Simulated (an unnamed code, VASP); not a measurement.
## One calculation of Mo, two programs

```xyz
1
Lattice="-1.5566 1.5566 1.5566 1.5566 -1.5566 1.5566 1.5566 1.5566 -1.5566" Properties=species:S:1:pos:R:3 pbc="T T T"
Mo    0.0000    0.0000    0.0000
```

Alike in both runs: task single point; functional LDA; k mesh 23 × 23 × 23; occupations fermi-dirac, width 0.1 eV; no spin polarisation.

|  | VASP | unnamed code |
| --- | --- | --- |
| version | VASP 6.6.1 | unnamed code |
| potentials or method | VASP PAW LDA potentials, release 64 (Mo_sv), cutoff 520 eV | plane waves (420 eV) with PAW, scalar-relativistic |
| valence electrons in the cell | 14 | 14 |

The unnamed code gave:

```
pressure (GPa) : -0.4
```

**Question.** What did VASP give for the same quantities?

**Answer.** Pressure (GPa): 0.8.

LDA's correlation is that of Perdew and Zunger in VASP and of Perdew and Wang (1992) in the unnamed code.
